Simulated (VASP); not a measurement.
# TiCo in VASP: a series of runs, part 3 of 3

VASP 6.6.1.

## (6) Single point, PBE, collinear spin, ferromagnetic start (atoms moved at random)

INCAR reads:

```
ALGO     = Normal         # electronic algorithm
EDIFF    = 1E-7           # SCF threshold, eV
ENCUT    = 520            # plane-wave cutoff, eV
ISIF     = 2              # what is computed and relaxed
ISMEAR   = 1              # smearing method
ISPIN    = 2              # spin polarisation
LASPH    = True           # aspherical terms in the spheres
LCHARG   = False          # write CHGCAR
LMAXMIX  = 4              # l up to which the mixer works
LORBIT   = 11             # projections on sites
LREAL    = False          # projectors in reciprocal space
LWAVE    = False          # write WAVECAR
MAGMOM   = 2 1            # initial moments
NELM     = 100            # most SCF steps
PREC     = Accurate       # precision mode
SIGMA    = 0.1            # smearing width, eV
```

KPOINTS reads:

```
k-points
0
Gamma
  8 8 8
```

POSCAR reads:

```
TiCo
1.0
    2.9861109900      0.0000000000      0.0000000000
    0.0000000000      2.9861109900      0.0000000000
    0.0000000000      0.0000000000      2.9861109900
Co Ti
1 1
Direct
    0.5014850000      0.5024690000      0.4957280000
    0.0014260000      0.0016090000     -0.0036190000
```

Potentials or basis: VASP PAW PBE potentials, release 64 (Co, Ti_sv).

Launch:

```bash
cat potpaw_PBE.64/Co/POTCAR potpaw_PBE.64/Ti_sv/POTCAR > POTCAR
mpirun -np 1 vasp_std > vasp.out
```

OUTCAR:

```text
EDIFF = 1E-7
   ENCUT = 520
   ISIF = 2
   ISMEAR = 1
   ISPIN = 2
   LASPH = True
   LORBIT = 11
   LREAL = False
   NELM = 100
   PREC = Accurate

 Found    260 irreducible k-points:

 Following reciprocal coordinates:
            Coordinates               Weight
  0.000000  0.000000  0.000000      1.000000
  0.125000  0.000000  0.000000      2.000000
  0.000000  0.125000  0.000000      2.000000
  0.000000  0.000000  0.125000      2.000000
  0.250000  0.000000  0.000000      2.000000
  0.000000  0.250000  0.000000      2.000000
   k-points           NKPTS =    260   k-points in BZ     NKDIM =    260   number of bands    NBANDS=     16
   number of dos      NEDOS =    301   number of ions     NIONS =      2
   total plane-waves  NPLWV =  13824
   dimension x,y,z NGX =    24 NGY =   24 NGZ =   24
   dimension x,y,z NGXF=    48 NGYF=   48 NGZF=   48
   ions per type =               1   1
   NGX,Y,Z   is equivalent  to a cutoff of  13.36, 13.36, 13.36 a.u.
   NGXF,Y,Z  is equivalent  to a cutoff of  26.72, 26.72, 26.72 a.u.
 SYSTEM =  unknown system
[... 293 lines left out ...]
      4     -23.4166      1.00000
      5       3.4251      1.00000
      6       6.5820      1.00000
[... 8 lines left out ...]
     15      12.3392      0.00000
     16      15.3676      0.00000

 [... further k-points ...]

------------------------ aborting loop because EDIFF is reached ----------------------------------------

  FORCE on cell =-STRESS in cart. coord.  units (eV):
  Direction    XX          YY          ZZ          XY          YZ          ZX
  --------------------------------------------------------------------------------------
  -------------------------------------------------------------------------------------
  Total       -0.4904921     -0.4905198     -0.4905809     -0.0000118      0.0000024     -0.0000049
  in kB      -29.5137777    -29.5154404    -29.5191173     -0.0007125      0.0001428     -0.0002975
  external PRESSURE =     -29.5161118 kB  Pullay stress =       0.0000000 kB

 VOLUME and BASIS-vectors are now :
 -----------------------------------------------------------------------------
  energy-cutoff  :      520.00
  volume of cell :       26.63
      direct lattice vectors                 reciprocal lattice vectors
     2.986110990  0.000000000  0.000000000     0.334883735  0.000000000  0.000000000
     0.000000000  2.986110990  0.000000000     0.000000000  0.334883735  0.000000000
     0.000000000  0.000000000  2.986110990     0.000000000  0.000000000  0.334883735

 POSITION                                       TOTAL-FORCE (eV/Angst)
 -----------------------------------------------------------------------------------
      1.49749      1.50043      1.48030        -0.000746     -0.010889      0.008275
      0.00426      0.00480      2.97530         0.000746      0.010889     -0.008275
 -----------------------------------------------------------------------------------
    total drift:                                0.000111      0.000172     -0.000280

  FREE ENERGIE OF THE ION-ELECTRON SYSTEM (eV)
  ---------------------------------------------------
  free  energy   TOTEN  =       -15.6452147076 eV

  energy  without entropy=      -15.6479314088  energy(sigma->0) =      -15.64612027

 total charge

# of ion       s       p       d       tot
------------------------------------------
    1        0.522   0.441   7.344   8.308
    2        2.246   6.180   1.846  10.273
--------------------------------------------------
tot          2.768   6.622   9.190  18.580

 magnetization (x)

# of ion       s       p       d       tot
------------------------------------------
    1        0.000   0.000  -0.000  -0.000
    2       -0.000   0.000  -0.000  -0.000
--------------------------------------------------
tot         -0.000   0.000  -0.000  -0.000
```

OSZICAR:

```text
N       E                     dE             d eps       ncg     rms          rms(c)
DAV:   1     0.149653741491E+03    0.14965E+03   -0.10673E+04 16672   0.170E+03
DAV:   2    -0.918497154991E+01   -0.15884E+03   -0.15521E+03 17696   0.368E+02
DAV:   3    -0.173290659625E+02   -0.81441E+01   -0.80758E+01 24088   0.908E+01
DAV:   4    -0.175365003845E+02   -0.20743E+00   -0.20713E+00 19504   0.121E+01
[... 11 lines left out ...]
DAV:  16    -0.156452127263E+02   -0.29295E-05   -0.17526E-05 17608   0.408E-02    0.788E-03
DAV:  17    -0.156452138617E+02   -0.11354E-05   -0.39924E-06 25344   0.175E-02    0.419E-03
DAV:  18    -0.156452145254E+02   -0.66363E-06   -0.25044E-06 24600   0.143E-02    0.274E-03
DAV:  19    -0.156452147029E+02   -0.17758E-06   -0.31149E-07  8880   0.538E-03    0.913E-04
DAV:  20    -0.156452147076E+02   -0.46125E-08   -0.63711E-08  8400   0.213E-03
   1 F= -.15645215E+02 E0= -.15646120E+02  d E =0.271670E-02  mag=    -0.0000
```

Run time: 3.3 min. Hardware: 1 thread of Intel Xeon Platinum 8259CL at 2.50GHz (Skylake/Cascade Lake), shared host; peak memory 0.3 GiB.

What came out:

* Free energy: -15.6452 eV
* Pressure: -3.0 GPa
* Largest force: 0.014 eV/Å
* Net moment: 0.00 μB per cell
* Valence electrons inside the program's atomic spheres: Co 8.31; Ti 10.27

Forces in eV/Å, atoms in the order of the input:
```
Co  -0.001 -0.011  0.008
Ti   0.001  0.011 -0.008
```

Levels at points of the mesh, in eV from the Fermi level:
Spin up:
| k point | band 7 | band 8 | band 9 | band 10 | band 11 | band 12 | band 13 | band 14 |
| --- | --- | --- | --- | --- | --- | --- | --- | --- |
| (0.00, 0.00, 0.00) | -3.72 | -1.43 | -1.43 | -1.43 | 0.78 | 0.78 | 2.70 | 2.70 |
| (0.50, 0.00, 0.00) | -2.31 | -1.51 | -1.51 | -1.01 | -0.77 | 0.13 | 0.65 | 0.65 |
| (0.00, 0.50, 0.00) | -2.31 | -1.51 | -1.51 | -1.01 | -0.77 | 0.13 | 0.65 | 0.65 |
| (0.00, 0.00, 0.50) | -2.31 | -1.51 | -1.51 | -1.01 | -0.77 | 0.13 | 0.65 | 0.65 |
| (0.50, 0.50, 0.00) | -2.37 | -2.37 | -0.57 | -0.13 | 0.67 | 0.67 | 1.22 | 2.56 |
| (0.00, 0.50, 0.50) | -2.37 | -2.37 | -0.57 | -0.13 | 0.67 | 0.67 | 1.22 | 2.56 |
| (0.50, 0.00, 0.50) | -2.37 | -2.37 | -0.57 | -0.13 | 0.67 | 0.67 | 1.22 | 2.56 |
| (0.50, 0.50, 0.50) | -2.39 | -2.07 | -2.07 | -2.07 | -0.54 | -0.54 | 3.11 | 3.11 |
Spin down:
```
           k point  band 7  band 8  band 9  band 10  band 11  band 12  band 13  band 14
(0.00, 0.00, 0.00)   -3.72   -1.43   -1.43    -1.43     0.78     0.78     2.70     2.70
(0.50, 0.00, 0.00)   -2.31   -1.51   -1.51    -1.01    -0.77     0.13     0.65     0.65
(0.00, 0.50, 0.00)   -2.31   -1.51   -1.51    -1.01    -0.77     0.13     0.65     0.65
(0.00, 0.00, 0.50)   -2.31   -1.51   -1.51    -1.01    -0.77     0.13     0.65     0.65
(0.50, 0.50, 0.00)   -2.37   -2.37   -0.57    -0.13     0.67     0.67     1.22     2.56
(0.00, 0.50, 0.50)   -2.37   -2.37   -0.57    -0.13     0.67     0.67     1.22     2.56
(0.50, 0.00, 0.50)   -2.37   -2.37   -0.57    -0.13     0.67     0.67     1.22     2.56
(0.50, 0.50, 0.50)   -2.39   -2.07   -2.07    -2.07    -0.54    -0.54     3.11     3.11
```

Caveat: the cell differs from its parent crystal (atoms moved at random); the moments typed at the start vanished in this run.

## (7) Summary

| task | level | potentials or basis | cell | k mesh | cutoff (eV) | smearing | dipole correction | grid for exact exchange (PRECFOCK) | share of exact exchange | gap on the mesh (eV) | pressure (GPa) | moment (μB) | relaxed volume (Å³/atom) |
| --- | --- | --- | --- | --- | --- | --- | --- | --- | --- | --- | --- | --- | --- |
| single point | PBE | VASP PAW PBE potentials, release 64 (Co, Ti_sv) | a = 2.986 Å, 2 atoms, atomic positions A | 9 × 9 × 9 | 520 | gaussian 0.012 eV | no | - | - | none | -0.9 | 0.84 | - |
| relaxation of cell and atoms | PBEsol+D3(BJ) | VASP PAW PBE potentials, release 64 (Co, Ti_sv) | relaxed from a = 2.986 Å, 2 atoms, atomic positions A | 9 × 9 × 9 | 600 | fermi-dirac 0.05 eV | no | - | - | none | 0.0 | 0.52 | 12.18 |
| relaxation of cell and atoms | PBEsol+D4 | VASP PAW PBE potentials, release 64 (Co, Ti_sv) | relaxed from a = 2.986 Å, 2 atoms, atomic positions A | 9 × 9 × 9 | 600 | fermi-dirac 0.05 eV | no | - | - | none | -0.1 | 0.55 | 12.50 |
| single point | PBE0 | VASP PAW PBE potentials, release 64 (Co_sv, Ti_sv) | a = 3.006 Å, 2 atoms, atomic positions A | 4 × 4 × 4 | 510 | fermi-dirac 0.05 eV | no | Normal | 0.25 | none | -2.9 | 0.91 | - |
| single point | PBE | VASP PAW PBE potentials, release 64 (Co, Ti_sv) | a = 2.986 Å, 2 atoms, atomic positions B | 8 × 8 × 8 | 520 | methfessel-paxton 0.1 eV | - | - | - | none | -3.0 | 0.00 | - |

Alike in all rows: spin collinear, ferromagnetic start.

Caveats: some runs use coarse meshes; the PAW data sets were made with another functional, which shifts forces and pressure a little (at least some runs); the moments typed at the start vanished in this run (at least some runs).

Total energies depend on the potentials used, so only differences within one code and one set of settings carry meaning.
